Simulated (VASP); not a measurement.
# Al4Si in VASP: single point with PBE

Aim: the single point of Al4Si with PBE.

Everything below comes from runs of VASP 6.6.1. Logs are shortened: lines on timing, memory, paths and dates and some standing lists are left out, and cuts for length are marked.

## Step 1: The cell of the first run

The cell holds a slab with vacuum, 5 atoms: a = 2.857 Å, b = 4.041 Å, c = 21.715 Å, α = 90.00°, β = 90.00°, γ = 90.00°.

## Step 2: Single point, PBE

File INCAR:

```
  PREC = Accurate
  ENCUT = 520
  EDIFF = 1E-7
  ISMEAR = -1
  SIGMA = 0.08
  LREAL = F
  LASPH = T
  NELM = 60
  ALGO = Normal
  ISIF = 2
  LWAVE = F
  LCHARG = F
  LDIPOL = T
  IDIPOL = 3
  DIPOL = 0.5 0.5 0.500
  GGA = PE
  NBANDS = 16
```

File KPOINTS:

```
Automatic mesh
0
Gamma
  13 9 1
```

File POSCAR:

```
Al4Si
1.0
    2.8574853682      0.0000000000      0.0000000000
    0.0000000000      4.0410945620      0.0000000000
    0.0000000000      0.0000000000     21.7150000000
Si Al
1 4
Direct
    0.0000000000      0.0000000000      0.3733504057
    0.5000000000      0.5000000000      0.4344406940
    0.0000000000      0.0000000000      0.4999999988
    0.5000000000      0.5000000000      0.5655593075
    0.0000000000      0.0000000000      0.6266495940
```

Potentials or basis: VASP PAW PBE potentials, release 64 (Si, Al).

Launch:

```
cat potpaw_PBE.64/Si/POTCAR potpaw_PBE.64/Al/POTCAR > POTCAR
mpirun -np 1 vasp_std > vasp.out
```

OUTCAR:

```text
PREC = Accurate
   ENCUT = 520
   EDIFF = 1E-7
   ISMEAR = -1
   LREAL = F
   LASPH = T
   NELM = 60
   ISIF = 2
   GGA = PE

 ion  position               nearest neighbor table
   1  0.000  0.000  0.373-   3 2.75   2 2.81   2 2.81   2 2.81   2 2.81
   2  0.500  0.500  0.434-   1 2.81   1 2.81   1 2.81   1 2.81   4 2.85   3 2.85   3 2.85   3 2.85
                             3 2.85
   3  0.000  0.000  0.500-   1 2.75   5 2.75   2 2.85   2 2.85   2 2.85   2 2.85   4 2.85   4 2.85
                             4 2.85   4 2.85
   4  0.500  0.500  0.566-   5 2.81   5 2.81   5 2.81   5 2.81   2 2.85   3 2.85   3 2.85   3 2.85
                             3 2.85
   5  0.000  0.000  0.627-   3 2.75   4 2.81   4 2.81   4 2.81   4 2.81

  LATTYP: Found a simple orthorhombic cell.
 ALAT       =     2.8574853682
 B/A-ratio  =     1.4142135624
 C/A-ratio  =     7.5993389998

  Lattice vectors:

 A1 = (   2.8574853682,   0.0000000000,   0.0000000000)
 A2 = (   0.0000000000,   4.0410945620,   0.0000000000)
 A3 = (   0.0000000000,   0.0000000000,  21.7150000000)

Analysis of symmetry for initial positions (statically):
=====================================================================
 Subroutine PRICEL returns:
 Original cell was already a primitive cell.

 Routine SETGRP: Setting up the symmetry group for a
 simple orthorhombic supercell.

 Subroutine GETGRP returns: Found  4 space group operations
 (whereof  4 operations were pure point group operations)
 out of a pool of  8 trial point group operations.

The static configuration has the point symmetry C_2v.

Analysis of symmetry for dynamics (positions and initial velocities):
=====================================================================
 Subroutine PRICEL returns:
 Original cell was already a primitive cell.

 Routine SETGRP: Setting up the symmetry group for a
 simple orthorhombic supercell.

 Subroutine GETGRP returns: Found  4 space group operations
 (whereof  4 operations were pure point group operations)
 out of a pool of  8 trial point group operations.

The dynamic configuration has the point symmetry C_2v.

 Subroutine INISYM returns: Found  4 space group operations
 (whereof  4 operations are pure point group operations),
 and found     1 'primitive' translations

----------------------------------------------------------------------------------------

                                     Primitive cell

  volume of cell :     250.7511

  direct lattice vectors                    reciprocal lattice vectors
     2.857485368  0.000000000  0.000000000     0.349958047  0.000000000  0.000000000
     0.000000000  4.041094562  0.000000000     0.000000000  0.247457708  0.000000000
     0.000000000  0.000000000 21.715000000     0.000000000  0.000000000  0.046051117

  length of vectors
     2.857485368  4.041094562 21.715000000     0.349958047  0.247457708  0.046051117

  position of ions in fractional coordinates (direct lattice)
     0.000000000  0.000000000  0.373350406
     0.500000000  0.500000000  0.434440694
     0.000000000  0.000000000  0.499999999
     0.500000000  0.500000000  0.565559308
     0.000000000  0.000000000  0.626649594

  ion indices of the primitive-cell ions
   primitive index   ion index
                 1           1
                 2           2
                 3           3
                 4           4
                 5           5

----------------------------------------------------------------------------------------

 KPOINTS: Automatic mesh

Automatic generation of k-mesh.
 Grid dimensions read from file:
 generate k-points for:   13    9    1

 Generating k-lattice:

  Cartesian coordinates                     Fractional coordinates (reciprocal lattice)
     0.026919850  0.000000000  0.000000000     0.076923077  0.000000000  0.000000000
     0.000000000  0.027495301  0.000000000     0.000000000  0.111111111  0.000000000
     0.000000000  0.000000000  0.046051117     0.000000000  0.000000000  1.000000000

  Length of vectors
     0.026919850  0.027495301  0.046051117

  Shift w.r.t. Gamma in fractional coordinates (k-lattice)
     0.000000000  0.000000000  0.000000000

 Subroutine IBZKPT returns following result:
 ===========================================

 Found     35 irreducible k-points:

 Following reciprocal coordinates:
            Coordinates               Weight
  0.000000  0.000000  0.000000      1.000000
  0.076923  0.000000  0.000000      2.000000
  0.153846  0.000000  0.000000      2.000000
  0.230769  0.000000  0.000000      2.000000
  0.307692  0.000000  0.000000      2.000000
  0.384615  0.000000  0.000000      2.000000
[... 16 lines left out ...]
  0.076923  0.333333  0.000000      4.000000
  0.153846  0.333333  0.000000      4.000000
 [... further k-points ...]
   k-points           NKPTS =     35   k-points in BZ     NKDIM =     35   number of bands    NBANDS=     16
   number of dos      NEDOS =    301   number of ions     NIONS =      5
   total plane-waves  NPLWV = 116640
   dimension x,y,z NGX =    24 NGY =   30 NGZ =  162
   dimension x,y,z NGXF=    48 NGYF=   60 NGZF=  324
   ions per type =               1   4
   NGX,Y,Z   is equivalent  to a cutoff of  13.96, 12.34, 12.40 a.u.
   NGXF,Y,Z  is equivalent  to a cutoff of  27.93, 24.68, 24.80 a.u.
 SYSTEM =  unknown system
   PREC   = accura    normal or accurate (medium, high low for compatibility)
   ISTART =      0    job   : 0-new  1-cont  2-samecut
   ICHARG =      2    charge: 1-file 2-atom 10-const
   ISPIN  =      1    spin polarized calculation?
   LNONCOLLINEAR =      F non collinear calculations
   LSORBIT =      F    spin-orbit coupling
   LASPH  =      T    aspherical Exc in radial PAW
   ENCUT  =  520.0 eV  38.22 Ry    6.18 a.u.   5.31  7.51 40.38*2*pi/ulx,y,z
   NELM   =     60;   NELMIN=  2; NELMDL= -5     # of ELM steps
   EDIFF  = 0.1E-06   stopping-criterion for ELM
   LREAL  =      F    real-space projection
   EDIFFG = 0.1E-05   stopping-criterion for IOM
   NSW    =      0    number of steps for IOM
   IBRION =     -1    ionic relax: 0-MD 1-quasi-New 2-CG
   NFREE  =      0    steps in history (QN), initial steepest desc. (CG)
   ISIF   =      2    stress and relaxation
   ISYM   =      2    0-nonsym 1-usesym 2-fastsym
   POTIM  = 0.5000    time-step for ionic-motion
   TEBEG  =    0.0;   TEEND  =   0.0 temperature during run
   PSTRESS=    0.0 pullay stress
   NELECT =      16.0000    total number of electrons
   NUPDOWN=      -1.0000    fix difference up-down
   EMIN   =  10.00;   EMAX   =-10.00  energy-range for DOS
   EFERMI =   0.00;   METHOD = LEGACY
   ISMEAR =    -1;   SIGMA  =   0.08  broadening in eV -4-tet -1-fermi 0-gaus
   EFERMI_NEDOS =   21; number of points for ismear=-14 and -15
   IALGO  =     38    algorithm
   IMIX   =      4    mixing-type and parameters
     AMIX     =   0.40;   BMIX     =  1.00
     AMIX_MAG =   1.60;   BMIX_MAG =  1.00
  volume/ion in A,a.u.               =      50.15       338.43
  Fermi-wavevector in a.u.,A,eV,Ry     =   0.654185  1.236230  5.822721  0.427958
  Thomas-Fermi vector in A             =   1.724663
   LORBIT       =      0    0 simple, 1 ext, 2 COOP (PROOUT), +10 PAW based schemes
   GGA     = PE    functional components
   LHFCALC =     F    Hartree Fock is set to
   AEXX    =    0.0000 exact exchange contribution
   IVDW    =     0    specifies the selected vdW correction
   LEPSILON=     F    determine dielectric tensor
   LRPA    =     F    only Hartree local field effects (RPA)
 non-spin polarized calculation
  energy-cutoff  :      520.00
  volume of cell :      250.75
 maximum number of plane-waves:      6783
 NGX is ok and might be reduce to    24
   NGX = 11   NGY = 15   NGZ = 81

 dipolmoment           0.000000      0.000000      0.033626 electrons x Angstroem

 number of electron      16.0000001 magnetization

 dipolmoment           0.000000      0.000000     -0.029225 electrons x Angstroem

 Free energy of the ion-electron system (eV)
  ---------------------------------------------------
  ext. energy  EPLUGINS =         0.00000000
  ---------------------------------------------------
  free energy    TOTEN  =       -18.70492787 eV

  energy without entropy =      -18.64134167  energy(sigma->0) =      -18.67313477

 E-fermi :  -0.1042     XC(G=0):  -4.2589

 val. band max:       -0.1167268415   @ k =   0.0769   0.2222   0.0000
 cond. band min:      -0.0808640600   @ k =   0.2308   0.3333   0.0000
 fundamental gap:      0.0358627815
 Fermi energy:        -0.1042029698

 k-point     1 :       0.0000    0.0000    0.0000
  band No.  band energies     occupation
      1     -11.1853      2.00000
      2      -9.7015      2.00000
      3      -6.9712      2.00000
      4      -3.9362      2.00000
      5      -2.9014      2.00000
      6      -1.5324      2.00000
[... 8 lines left out ...]
     15       4.5055      0.00000
     16       4.7598      0.00000

 k-point     2 :       0.0769    0.0000    0.0000
  band No.  band energies     occupation
      1     -11.0796      2.00000
      2      -9.5966      2.00000
      3      -6.8673      2.00000
      4      -3.8354      2.00000
      5      -2.8040      2.00000
      6      -1.4355      2.00000
[... 8 lines left out ...]
     15       4.4043      0.00000
     16       4.6004      0.00000

 k-point     3 :       0.1538    0.0000    0.0000
  band No.  band energies     occupation
      1     -10.7631      2.00000
      2      -9.2824      2.00000
      3      -6.5564      2.00000
      4      -3.5347      2.00000
      5      -2.5121      2.00000
      6      -1.1455      2.00000
[... 8 lines left out ...]
     15       4.2325      0.00000
     16       4.7315      0.00000

 k-point     4 :       0.2308    0.0000    0.0000
  band No.  band energies     occupation
      1     -10.2380      2.00000
      2      -8.7615      2.00000
      3      -6.0415      2.00000
      4      -3.0415      2.00000
      5      -2.0264      2.00000
      6      -1.0300      1.99998
[... 8 lines left out ...]
     15       4.2434      0.00000
     16       4.8626      0.00000

 k-point     5 :       0.3077    0.0000    0.0000
  band No.  band energies     occupation
      1      -9.5087      2.00000
      2      -8.0391      2.00000
      3      -5.3322      2.00000
      4      -2.7504      2.00000
      5      -2.3763      2.00000
      6      -1.3494      2.00000
[... 8 lines left out ...]
     15       4.5073      0.00000
     16       4.8205      0.00000

 k-point     6 :       0.3846    0.0000    0.0000
  band No.  band energies     occupation
      1      -8.5859      2.00000
      2      -7.1313      2.00000
      3      -4.6689      2.00000
      4      -4.1592      2.00000
      5      -3.0263      2.00000
      6      -1.5694      2.00000
[... 8 lines left out ...]
     15       3.8830      0.00000
     16       4.4389      0.00000
[... 267 lines left out ...]
 k-point    21 :       0.4615    0.2222    0.0000
  band No.  band energies     occupation
      1      -7.1345      2.00000
      2      -5.8589      2.00000
      3      -5.3366      2.00000
      4      -4.0672      2.00000
      5      -3.0330      2.00000
      6      -1.9794      2.00000
[... 8 lines left out ...]
     15       3.6802      0.00000
     16       4.7437      0.00000

 k-point    22 :       0.0000    0.3333    0.0000
  band No.  band energies     occupation
      1     -10.2673      2.00000
      2      -8.8498      2.00000
      3      -7.1489      2.00000
      4      -6.0054      2.00000
      5      -5.3778      2.00000
      6      -3.1317      2.00000
[... 8 lines left out ...]
     15       5.7116      0.00000
     16       5.7638      0.00000

 k-point    23 :       0.0769    0.3333    0.0000
  band No.  band energies     occupation
      1     -10.1627      2.00000
      2      -8.7456      2.00000
      3      -7.0452      2.00000
      4      -5.9016      2.00000
      5      -5.2749      2.00000
      6      -3.0336      2.00000
[... 8 lines left out ...]
     15       5.3980      0.00000
     16       5.5712      0.00000

 k-point    24 :       0.1538    0.3333    0.0000
  band No.  band energies     occupation
      1      -9.8496      2.00000
      2      -8.4337      2.00000
      3      -6.7347      2.00000
      4      -5.5912      2.00000
      5      -4.9673      2.00000
      6      -2.7408      2.00000
[... 8 lines left out ...]
     15       5.1128      0.00000
     16       5.2200      0.00000

 [... further k-points ...]

------------------------ aborting loop because EDIFF is reached ----------------------------------------

 vacuum level on the upper side and lower side of the slab       (xc-potential included)        -0.243         0.203

  FORCE on cell =-STRESS in cart. coord.  units (eV):
  Direction    XX          YY          ZZ          XY          YZ          ZX
  --------------------------------------------------------------------------------------
  -------------------------------------------------------------------------------------
  Total       -0.4834139     -2.2910733     -1.4322778      0.0000000      0.0000000      0.0000000
  in kB       -3.0887794    -14.6388414     -9.1515570      0.0000000      0.0000000      0.0000000
  external PRESSURE =      -8.9597259 kB  Pullay stress =       0.0000000 kB

 VOLUME and BASIS-vectors are now :
 -----------------------------------------------------------------------------
  energy-cutoff  :      520.00
  volume of cell :      250.75
      direct lattice vectors                 reciprocal lattice vectors
     2.857485368  0.000000000  0.000000000     0.349958047  0.000000000  0.000000000
     0.000000000  4.041094562  0.000000000     0.000000000  0.247457708  0.000000000
     0.000000000  0.000000000 21.715000000     0.000000000  0.000000000  0.046051117

 POSITION                                       TOTAL-FORCE (eV/Angst)
 -----------------------------------------------------------------------------------
      0.00000      0.00000      8.10730         0.000000      0.000000      0.773498
      1.42874      2.02055      9.43388         0.000000      0.000000     -0.457877
      0.00000      0.00000     10.85750         0.000000      0.000000     -0.257481
      1.42874      2.02055     12.28112         0.000000      0.000000     -0.156372
      0.00000      0.00000     13.60770         0.000000      0.000000      0.098232
 -----------------------------------------------------------------------------------
    total drift:                                0.000000     -0.000000      0.000061

  FREE ENERGIE OF THE ION-ELECTRON SYSTEM (eV)
  ---------------------------------------------------
  free  energy   TOTEN  =       -18.7049278675 eV

  energy  without entropy=      -18.6413416685  energy(sigma->0) =      -18.67313477

 vacuum level on the upper side and lower side of the slab         3.858         4.315
```

Wall time 1.8 min (1 thread of Intel Xeon 6975P-C (Granite Rapids), shared host); peak memory 0.39 GiB.

What came out:

- Free energy: -18.7049 eV
- Largest force: 0.773 eV/Å
- Band gap on the k mesh: zero (bands 8 and 9 overlap by 1.59 eV)

Forces in eV/Å, atoms in the order of the input:
```
Si   0.000  0.000  0.773
Al   0.000  0.000 -0.458
Al   0.000  0.000 -0.257
Al   0.000  0.000 -0.156
Al   0.000  0.000  0.098
```

Levels at points of the mesh, in eV from the Fermi level:
| k point | band 5 | band 6 | band 7 | band 8 | band 9 | band 10 | band 11 | band 12 |
| --- | --- | --- | --- | --- | --- | --- | --- | --- |
| (0.00, 0.00, 0.00) | -2.80 | -1.43 | -1.30 | -0.97 | 0.36 | 1.25 | 2.08 | 3.24 |
